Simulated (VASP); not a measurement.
Write the native input for VASP 6.6.1 that does the following.

| Quantity | Value |
| --- | --- |
| Task | single point |
| Functional | PBE |
| Dispersion | D3(BJ) |
| Potentials or basis | VASP PAW PBE potentials, release 64 (Al) |
| Cutoff | 520 eV |
| k mesh | 18 × 18 × 4 |
| Occupations | gaussian, width 0.15 eV |
| Spin | no spin polarisation |
| Dipole correction | no |
| Further INCAR settings | ALGO = Fast; EDIFF = 1e-06; NBANDS = 14 |

The structure of Al lies in POSCAR:

```
Al
1.0
    2.8144222649      0.0000000000      0.0000000000
   -1.4072111325      2.4373611784      0.0000000000
    0.0000000000      0.0000000000      9.2410470711
Al
4
Direct
   -0.1294048887      0.0000000000      0.0000000000
    0.3333333333      0.6666666667      0.2500000000
    0.1294048887      0.0000000000      0.5000000000
    0.6666666667      0.3333333333      0.7500000000
```

This cell differs from its parent crystal: atoms displaced along a vibrational mode.

The input as run:

INCAR

```
ALGO = Fast ; EDIFF = 1E-6
ENCUT = 520 ; GGA = PE
ISIF = 2 ; ISMEAR = 0
IVDW = 12 ; LASPH = True
LCHARG = False ; LREAL = False
LWAVE = False ; NBANDS = 14
NELM = 60 ; PREC = Accurate
SIGMA = 0.15
```

KPOINTS

```
k-points
0
Gamma
  18 18 4
```

Potentials or basis: VASP PAW PBE potentials, release 64 (Al).

Run with:

```sh
$ cat potpaw_PBE.64/Al/POTCAR > POTCAR
$ mpirun -np 1 vasp_std > vasp.out
```

Results of the run:

```yaml
Pressure: 1.2 GPa
Largest_force: 0.314 eV/Å
Band_gap_on_the_k_mesh: zero (bands 6 and 7 overlap by 5.55 eV)
Dispersion_energy_per_atom: -0.351 eV
```

Caveat: the cell differs from its parent crystal (atoms displaced along a vibrational mode).

It took 3.3 min on 1 thread of Intel(R) Xeon(R) Platinum 8259CL CPU @ 2.50GHz (Skylake/Cascade Lake), on a shared host, peak memory 0.32 GiB.
